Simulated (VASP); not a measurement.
Here is a VASP 6.6.1 calculation.

Contents of INCAR:

```
  PREC = Accurate
  ENCUT = 520
  EDIFF = 1E-6
  ISMEAR = 0
  SIGMA = 0.1
  LREAL = False
  LASPH = True
  NELM = 100
  ALGO = Normal
  ISIF = 2
  LWAVE = False
  LCHARG = False
  LDIPOL = True
  IDIPOL = 3
  DIPOL = 0.5 0.5 0.355
  GGA = PE
  IBRION = 2
  NSW = 36
  EDIFFG = -0.025
```

The input KPOINTS:

```
Automatic mesh
0
Gamma
  8 8 1
```

File POSCAR:

```
Ti4H
1.0
    3.2553359259      0.0000000000      0.0000000000
    0.0000000000      3.2553359259      0.0000000000
    0.0000000000      0.0000000000     20.1793674375
Ti H
4 1
Selective dynamics
Direct
    0.5000000000      0.5000000000      0.1982222690  F F F
    0.0000000000      0.0000000000      0.2788822782  F F F
    0.5000000000      0.5000000000      0.3551865247  F F F
    0.0000000000      0.0000000000      0.4301109767  F F F
    0.1250000000      0.1250000000      0.5119079500  F F T
```

Potentials or basis: VASP PAW PBE potentials, release 64 (Ti_sv, H).

Command:

```console
$ cat potpaw_PBE.64/Ti_sv/POTCAR potpaw_PBE.64/H/POTCAR > POTCAR
$ mpirun -np 1 vasp_std > vasp.out
```

Question: Estimate the band gap on the k mesh.

Answer: Zero (an odd number of electrons rules out a gap without spin polarisation).

Question: Estimate the energy gained by relaxing.

Answer: 0.0 meV/atom.

Final structure:
```
Ti H
1.0
     3.25534    0.00000    0.00000
     0.00000    3.25534    0.00000
     0.00000    0.00000   20.17937
Ti H
4 1
Cartesian
  1.6277 1.6277 4.0000
  0.0000 0.0000 5.6277
  1.6277 1.6277 7.1674
  0.0000 0.0000 8.6794
  0.4069 0.4069 10.3221
```

Timing: the PBE relaxation behind this (5 atoms in its input) took 6.8 min of wall time on one MPI rank of Intel Xeon Platinum 8259CL (Skylake/Cascade Lake). The host was shared, so the time is rough.
